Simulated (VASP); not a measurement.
BaO: electric field gradients with LDA

The system is BaO.

```
Ba O
1.0
     0.00000    2.72222    2.72222
     2.72222    0.00000    2.72222
     2.72222    2.72222    0.00000
Ba O
1 1
Direct
  0.00000 0.00000 0.00000
  0.50000 0.50000 0.50000
```

- Program: VASP 6.6.1
- Task: electric field gradients
- Functional: LDA
- Potentials or basis: VASP PAW LDA potentials, release 64 (Ba_sv, O)
- Cutoff: 520 eV
- k mesh: 8 × 8 × 8
- Occupations: fermi-dirac, width 0.02 eV
- Spin: no spin polarisation
- Dipole correction: no
- Further INCAR settings: ALGO = Normal; EDIFF = 1e-08; NBANDS = 15

```yaml
Pressure: 1.7 GPa
Band_gap_on_the_k_mesh: 1.62 eV
Largest_electric_field_gradient_by_atom: under 0.05 V/Å² on every atom
```

Levels at points of the mesh, in eV from the valence-band top:
```
           k point  band 4  band 5  band 6  band 7  band 8  band 9  band 10  band 11  band 12  band 13
(0.00, 0.00, 0.00)  -10.19  -10.19   -0.51   -0.51   -0.51    3.54     4.55     4.55     4.55     7.00
(0.50, 0.00, 0.00)  -10.32  -10.32   -2.30   -1.77   -1.77    4.86     7.26     7.26     8.22    10.93
(0.50, 0.50, 0.00)  -10.89  -10.89   -0.25   -0.25    0.00    1.62     6.14     9.14     9.46    10.11
```

Run time: 28 s on 1 thread of Intel(R) Xeon(R) Platinum 8259CL CPU @ 2.50GHz (Skylake/Cascade Lake), with other jobs on the host, peak memory 0.16 GiB.

Caveat: spin-orbit coupling is left out, which moves the levels of the heavy elements. A k mesh can miss the band edges.
